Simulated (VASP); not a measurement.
# P (Pm-3m) in VASP: notebook

The runs below take P through relaxation of cell and atoms, single point, with PBEsol+D3(BJ).

All numbers are computed with VASP 6.6.1; they aren't measurements. Logs are shortened: lines on timing, memory, paths and dates and some standing lists are left out, and cuts for length are marked.

## 1. The cell of the first run

Symmetry: Pm-3m, No. 221, cubic system. The conventional cell has a = 2.374 Å, b = 2.374 Å, c = 2.374 Å, α = 90.00°, β = 90.00°, γ = 90.00°. P (site symmetry m-3m) has 6 P at 2.37 Å within 3.1 Å.

This isn't the form of P at room conditions, which is orthorhombic.

## 2. Relaxation of cell and atoms, PBEsol+D3(BJ), target pressure 1e-06 GPa, at which the enthalpy is minimised

The input, INCAR:

```
SYSTEM = P
PREC = Accurate
ENCUT = 500
EDIFF = 1E-7
ISMEAR = 0
SIGMA = 0.1
LREAL = .False.
LASPH = .True.
NELM = 120
ALGO = Normal
ISIF = 3
LWAVE = .False.
LCHARG = .False.
GGA = PS
IVDW = 12
IBRION = 2
NSW = 70
EDIFFG = -0.004
PSTRESS = 9.999999999999999e-06
GGA_COMPAT = .False.
NELMIN = 4
```

The input, KPOINTS:

```
Automatic mesh
0
Gamma
  18 18 18
  0 0 0
```

The input, POSCAR:

```
P
1.0
    2.3738118276      0.0000000000      0.0000000000
    0.0000000000      2.3738118276      0.0000000000
    0.0000000000      0.0000000000      2.3738118276
P
1
Direct
    0.0000000000      0.0000000000      0.0000000000
```

Potentials or basis: VASP PAW PBE potentials, release 64 (P).

Command:

```bash
> cat potpaw_PBE.64/P/POTCAR > POTCAR
> mpirun -np 1 vasp_std > vasp.out
```

OUTCAR:

```text
SYSTEM = P
   PREC = Accurate
   ENCUT = 500
   EDIFF = 1E-7
   ISMEAR = 0
   LREAL = .False.
   LASPH = .True.
   NELM = 120
   ISIF = 3
   GGA = PS
   IVDW = 12
   IBRION = 2
   NSW = 70
   EDIFFG = -0.004
   PSTRESS = 9.999999999999999e-06
   NELMIN = 4
 IVDW          = 12

 ion  position               nearest neighbor table
   1  0.000  0.000  0.000-

  LATTYP: Found a simple cubic cell.
 ALAT       =     2.3738118276

  Lattice vectors:

 A1 = (   2.3738118276,   0.0000000000,   0.0000000000)
 A2 = (   0.0000000000,   2.3738118276,   0.0000000000)
 A3 = (   0.0000000000,   0.0000000000,   2.3738118276)

Analysis of symmetry for initial positions (statically):
=====================================================================
 Subroutine PRICEL returns:
 Original cell was already a primitive cell.

 Routine SETGRP: Setting up the symmetry group for a
 simple cubic supercell.

 Subroutine GETGRP returns: Found 48 space group operations
 (whereof 48 operations were pure point group operations)
 out of a pool of 48 trial point group operations.

The static configuration has the point symmetry O_h .

Analysis of symmetry for dynamics (positions and initial velocities):
=====================================================================
 Subroutine PRICEL returns:
 Original cell was already a primitive cell.

 Routine SETGRP: Setting up the symmetry group for a
 simple cubic supercell.

 Subroutine GETGRP returns: Found 48 space group operations
 (whereof 48 operations were pure point group operations)
 out of a pool of 48 trial point group operations.

The dynamic configuration has the point symmetry O_h .

 Subroutine INISYM returns: Found 48 space group operations
 (whereof 48 operations are pure point group operations),
 and found     1 'primitive' translations

----------------------------------------------------------------------------------------

                                     Primitive cell

  volume of cell :      13.3764

  direct lattice vectors                    reciprocal lattice vectors
     2.373811828  0.000000000  0.000000000     0.421263383  0.000000000  0.000000000
     0.000000000  2.373811828  0.000000000     0.000000000  0.421263383  0.000000000
     0.000000000  0.000000000  2.373811828     0.000000000  0.000000000  0.421263383

  length of vectors
     2.373811828  2.373811828  2.373811828     0.421263383  0.421263383  0.421263383

  position of ions in fractional coordinates (direct lattice)
     0.000000000  0.000000000  0.000000000

  ion indices of the primitive-cell ions
   primitive index   ion index
                 1           1
[... 58 lines left out ...]
   dimension x,y,z NGXF=    36 NGYF=   36 NGZF=   36
   ions per type =               1
   NGX,Y,Z   is equivalent  to a cutoff of  12.61, 12.61, 12.61 a.u.
   NGXF,Y,Z  is equivalent  to a cutoff of  25.21, 25.21, 25.21 a.u.
 SYSTEM =  P
   PREC   = accura    normal or accurate (medium, high low for compatibility)
   ISTART =      0    job   : 0-new  1-cont  2-samecut
   ICHARG =      2    charge: 1-file 2-atom 10-const
   ISPIN  =      1    spin polarized calculation?
   LNONCOLLINEAR =      F non collinear calculations
   LSORBIT =      F    spin-orbit coupling
   LASPH  =      T    aspherical Exc in radial PAW
   ENCUT  =  500.0 eV  36.75 Ry    6.06 a.u.   4.33  4.33  4.33*2*pi/ulx,y,z
   NELM   =    120;   NELMIN=  4; NELMDL= -5     # of ELM steps
   EDIFF  = 0.1E-06   stopping-criterion for ELM
   LREAL  =      F    real-space projection
   EDIFFG = -.4E-02   stopping-criterion for IOM
   NSW    =     70    number of steps for IOM
   IBRION =      2    ionic relax: 0-MD 1-quasi-New 2-CG
   NFREE  =      1    steps in history (QN), initial steepest desc. (CG)
   ISIF   =      3    stress and relaxation
   ISYM   =      2    0-nonsym 1-usesym 2-fastsym
   POTIM  = 0.5000    time-step for ionic-motion
   TEBEG  =    0.0;   TEEND  =   0.0 temperature during run
   PSTRESS=    0.0 pullay stress
   NELECT =       5.0000    total number of electrons
   NUPDOWN=      -1.0000    fix difference up-down
   EMIN   =  10.00;   EMAX   =-10.00  energy-range for DOS
   EFERMI =   0.00;   METHOD = LEGACY
   ISMEAR =     0;   SIGMA  =   0.10  broadening in eV -4-tet -1-fermi 0-gaus
   EFERMI_NEDOS =   21; number of points for ismear=-14 and -15
   IALGO  =     38    algorithm
   IMIX   =      4    mixing-type and parameters
     AMIX     =   0.40;   BMIX     =  1.00
     AMIX_MAG =   1.60;   BMIX_MAG =  1.00
  volume/ion in A,a.u.               =      13.38        90.27
  Fermi-wavevector in a.u.,A,eV,Ry     =   1.179284  2.228524 18.921780  1.390712
  Thomas-Fermi vector in A             =   2.315598
   LORBIT       =      0    0 simple, 1 ext, 2 COOP (PROOUT), +10 PAW based schemes
   GGA     = PS    functional components
   LHFCALC =     F    Hartree Fock is set to
   AEXX    =    0.0000 exact exchange contribution
   IVDW    =    12    specifies the selected vdW correction
   LEPSILON=     F    determine dielectric tensor
   LRPA    =     F    only Hartree local field effects (RPA)
 conjugate gradient relaxation of ions
 non-spin polarized calculation
 Gauss-broadening in eV      SIGMA  =   0.10
  energy-cutoff  :      500.00
  volume of cell :       13.38
 maximum number of plane-waves:       356
 NGX is ok and might be reduce to    18

--------------------------------------- Ionic step        1  -------------------------------------------

 number of electron       5.0000001 magnetization

 Free energy of the ion-electron system (eV)
  ---------------------------------------------------
  ext. energy  EPLUGINS =         0.00000000
  ---------------------------------------------------
  free energy    TOTEN  =        -5.74500118 eV

  energy without entropy =       -5.74341013  energy(sigma->0) =       -5.74420565

------------------------ aborting loop because EDIFF is reached ----------------------------------------

 Edisp (eV)   -0.42412

 E8    (eV) :    -0.2517
[... 73 lines left out ...]
--------------------------------------- Ionic step        3  -------------------------------------------

 number of electron       4.9999999 magnetization

 Free energy of the ion-electron system (eV)
  ---------------------------------------------------
  ext. energy  EPLUGINS =         0.00000000
  ---------------------------------------------------
  free energy    TOTEN  =        -5.75714961 eV

  energy without entropy =       -5.75537484  energy(sigma->0) =       -5.75626223

 E-fermi :  10.4316     XC(G=0): -11.6528

 val. band max:       10.4307335039   @ k =   0.5000   0.5000   0.4444
 cond. band min:      10.4933265650   @ k =   0.1667   0.1111   0.1111
 fundamental gap:      0.0625930612
 Fermi energy:        10.4315904615

 k-point     1 :       0.0000    0.0000    0.0000
  band No.  band energies     occupation
      1      -6.6595      2.00000
      2      15.8728      0.00000
      3      15.8728      0.00000
      4      15.8728      0.00000
      5      17.2636      0.00000
      6      17.2636      0.00000
[... 199 lines left out ...]
 k-point    24 :       0.3333    0.1111    0.0000
  band No.  band energies     occupation
      1      -3.7763      2.00000
      2       4.8384      2.00000
      3      14.4656      0.00000
      4      18.0497      0.00000
      5      21.3352      0.00000
      6      24.1490      0.00000

 [... further k-points ...]

------------------------ aborting loop because EDIFF is reached ----------------------------------------

 Edisp (eV)   -0.41472

 E8    (eV) :    -0.2461
[... 28 lines left out ...]
  energy  without entropy=       -6.1700976888  energy(sigma->0) =       -6.17098507

  enthalpy is  TOTEN    =        -6.1718723705 eV   P V=        0.0000000853

 reached required accuracy - stopping structural energy minimisation
```

CONTCAR:

```text
P
   1.00000000000000
     2.3910786062703773    0.0000000000000000   -0.0000000000000000
     0.0000000000000000    2.3910786062703773    0.0000000000000000
    -0.0000000000000000   -0.0000000000000000    2.3910786062703773
  P
     1
Direct
     0.0000000000000000    0.0000000000000000    0.0000000000000000

  0.00000000E+00  0.00000000E+00  0.00000000E+00
```

It took 22 s on 1 thread of Intel Xeon 8481C, shared host; peak memory 0.13 GiB.

Results:

* Free energy: -6.1719 eV
* Relaxed volume: 13.67 Å³/atom
* Relaxed cell: a = 2.391 Å, b = 2.391 Å, c = 2.391 Å, α = 90.00°, β = 90.00°, γ = 90.00°
* Space group after relaxing (to 0.1 Å): Pm-3m (No. 221)
* Energy change on relaxing (the run minimises the enthalpy): -2.8 meV/atom
* Ionic steps: 3
* Pressure after relaxing: 0.0 GPa
* Band gap on the k mesh: zero (an odd number of electrons rules out a gap without spin polarisation)
* Dispersion energy per atom: -0.415 eV

Step by step:
| step | energy change (eV) | largest force (eV/Å) | pressure (GPa) | volume (Å³) |
| --- | --- | --- | --- | --- |
| 1 | 0.0000 | 0.0000 | 3.12 | 13.38 |
| 2 | -0.0014 | 0.0000 | -2.01 | 13.89 |
| 3 | -0.0028 | 0.0000 | 0.01 | 13.67 |

Final structure:
```cif
data_structure
_symmetry_space_group_name_H-M 'P 1'
_symmetry_Int_Tables_number 1
_cell_length_a 2.3911
_cell_length_b 2.3911
_cell_length_c 2.3911
_cell_angle_alpha 90.000
_cell_angle_beta 90.000
_cell_angle_gamma 90.000
_cell_volume 13.67
loop_
_atom_site_label
_atom_site_type_symbol
_atom_site_fract_x
_atom_site_fract_y
_atom_site_fract_z
_atom_site_occupancy
P1 P 0.00000 0.00000 0.00000 1
```

Levels at points of the mesh, in eV from the Fermi level:
```csv
k point,band 1,band 2,band 3,band 4,band 5,band 6
"(0.00, 0.00, 0.00)",-17.09,5.44,5.44,5.44,6.83,6.83
"(0.50, 0.00, 0.00)",-12.41,-9.19,8.55,8.55,9.57,14.72
"(0.50, 0.50, 0.00)",-7.30,-5.51,-5.51,0.57,11.44,17.44
"(0.50, 0.50, 0.50)",-2.16,-2.16,-2.16,-0.80,4.50,4.50
```

Caveat: the cell is relaxed towards a set pressure, so the run minimises the enthalpy, not the energy; the PAW data sets were made with another functional, which shifts forces and pressure a little; an odd number of electrons without spin polarisation forces a metal; a magnetic or distorted state may lie lower.

(Continued in part 2 of 4.)

The gap in the log of VASP goes by the Fermi energy; the results here count the filled bands.